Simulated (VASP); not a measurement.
Wanted: the native input for a VASP 6.6.1 run.

| Item | Value |
| --- | --- |
| Task | single point |
| Functional | PBEsol |
| Potentials or basis | VASP PAW PBE potentials, release 64 (Ga_d, Co) |
| Cutoff | 520 eV |
| k mesh | 16 × 16 × 16 |
| Occupations | gaussian, width 0.15 eV |
| Spin | no spin polarisation |
| Dipole correction | no |
| Further INCAR settings | ALGO = Fast; EDIFF = 1e-06; NBANDS = 18 |

The structure of GaCo lies in POSCAR:

```
GaCo
1.0
    2.9984240000      0.0000000000      0.0000000000
    0.0000000000      2.9984240000      0.0000000000
    0.0000000000      0.0000000000      2.6524520000
Ga Co
1 1
Direct
    0.5000000000      0.5000000000      0.5000000000
    0.0000000000      0.0000000000      0.0000000000
```

This cell differs from its parent crystal: strain +0.040 along x and y, -0.080 along z.

The input as run:

INCAR

```
PREC = Accurate ; ENCUT = 520
EDIFF = 1E-6 ; ISMEAR = 0
SIGMA = 0.15 ; LREAL = F
LASPH = T ; NELM = 100
ALGO = Fast ; ISIF = 2
LWAVE = F ; LCHARG = F
GGA = PS ; NBANDS = 18
```

KPOINTS

```
regular mesh
0
Gamma
  16 16 16
```

Potentials or basis: VASP PAW PBE potentials, release 64 (Ga_d, Co).

Run with:

```sh
$ cat potpaw_PBE.64/Ga_d/POTCAR potpaw_PBE.64/Co/POTCAR > POTCAR
$ mpirun -np 1 vasp_std > vasp.out
```

Results of the run:

```yaml
Pressure: -5.8 GPa
Band_gap_on_the_k_mesh: zero (bands 11 and 12 overlap by 1.77 eV)
```

Caveat: the cell differs from its parent crystal (strain +0.040 along x and y, -0.080 along z); the cell stands under tension; the PAW data sets were made with another functional, which shifts forces and pressure a little; the run has no spin polarisation.

Run time: 2.1 min on 1 thread of AMD EPYC 7R13 Processor (Zen 3), on a shared host, peak memory 0.25 GiB.
